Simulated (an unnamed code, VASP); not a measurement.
# SnSe2: VASP beside the unnamed code

```
CELL_PARAMETERS angstrom
0.00000 3.40686 3.40686
3.40686 0.00000 3.40686
3.40686 3.40686 0.00000
ATOMIC_POSITIONS crystal
Sn 0.00000 0.00000 0.00000
Se 0.25000 0.25000 0.25000
Se 0.75000 0.75000 0.75000
```

Alike in both runs: task single point; functional PBE-based screened hybrid with a share of 0.35 of exact exchange and HFSCREEN = 0.3; k mesh 4 × 4 × 4; occupations fermi-dirac, width 0.02 eV; no spin polarisation.

|  | VASP | unnamed code |
| --- | --- | --- |
| version | VASP 6.6.1 | unnamed code |
| potentials or method | VASP PAW PBE potentials, release 64 (Sn_d, Se) | plane waves |
| plane-wave cutoff (eV) | 520 | 420 |
| valence electrons in the cell | 26 | 46 |

The unnamed code gave:

```
pressure (GPa) : -1.7
```

**Question.** Estimate VASP's values.

**Answer.** Pressure (GPa): -1.9.

VASP's potentials were made for PBE, not for PBE-based screened hybrid. VASP's potentials hold 26 valence electrons a cell and the unnamed code's 46, so a difference there can come from the potentials and not from the codes. The unnamed code's warnings: filled band counts differ across k points, stress exchange threshold loose, stress scf threshold loose.

The k mesh is coarse, so the values compare programs but aren't converged.

Run times:

- unnamed code: 20 s of wall time on 4 threads of an Arm Neoverse N1, started by `dft run input.yaml --threads 4 --pin off --max-ram 3686MiB --backend cpu --events-out ev --progress --plain --runs-dir out`.

Each time is that of a single run on a host shared with other jobs, which can slow it. A time includes anything else that the run computed. The unnamed code was a development build. These times show the scale of the cost.
